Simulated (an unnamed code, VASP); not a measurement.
# One calculation of YFeC4N4, two programs

```
Y Fe C N
1.0
     6.14645    0.00000    0.00000
     0.00000    6.14645    0.00000
     0.00000    0.00000    6.14645
Y Fe C N
1 1 4 4
Direct
  0.50000 0.50000 0.50000
  0.00000 0.00000 0.00000
  0.17841 0.17841 0.17841
  0.17841 0.82159 0.82159
  0.82159 0.17841 0.82159
  0.82159 0.82159 0.17841
  0.28969 0.28969 0.28969
  0.28969 0.71031 0.71031
  0.71031 0.28969 0.71031
  0.71031 0.71031 0.28969
```

Alike in both runs: functional PBE; k mesh 4 × 4 × 4; occupations gaussian, width 0.1 eV; collinear spin.

The unnamed code relaxed the structure, and its values are those at the end. VASP's run is a single point on that final structure, the one shown.

|  | VASP | unnamed code |
| --- | --- | --- |
| version | VASP 6.6.1 | unnamed code |
| potentials or method | VASP PAW PBE potentials, release 64 (Y_sv, Fe_sv, C, N) | scalar-relativistic, plane waves, PAW |
| plane-wave cutoff (eV) | 700 | 420 |
| valence electrons in the cell | 63 | 63 |

|  | VASP | unnamed code | unnamed code less VASP |
| --- | --- | --- | --- |
| gap on the k mesh at the Fermi level (eV) | 0.89 | 0.89 | -0.002 |
| least direct gap on the mesh (eV) | 0.89 | 0.89 | -0.002 |
| pressure (GPa) | 0.2 | 0.0 | -0.19 |
| rms of the force components (eV/Å) | 0.168 | 0.004 | -0.1631 |
| net moment per atom (μB) | 0.30 | 0.30 | 0.000 |
| size of the moment on the site where the two differ most (μB) | 1.99 | 1.86 | -0.131 |

Site moments also hang on the region over which each program counts them. One of these differences is far larger than is usual between the two programs; its cause wasn't traced. With one functional, cell and mesh, what is left measures potentials, basis and numerics.

Noted on VASP's run: the standard files for N, O and F lose accuracy on very short bonds.

Run times:

- unnamed code: 47 s of wall time on 1 thread of an Intel Xeon 6975P-C (Granite Rapids), started by `dft run input.yaml --threads 1 --pin off --max-ram 2560MiB --backend cpu --events-out ev --progress --plain --runs-dir out`.

Each time is that of a single run on a shared host, so it is rough. The unnamed code's time covers its whole relaxation, of 5 steps. The unnamed code was a development build. These times show the scale of the cost.
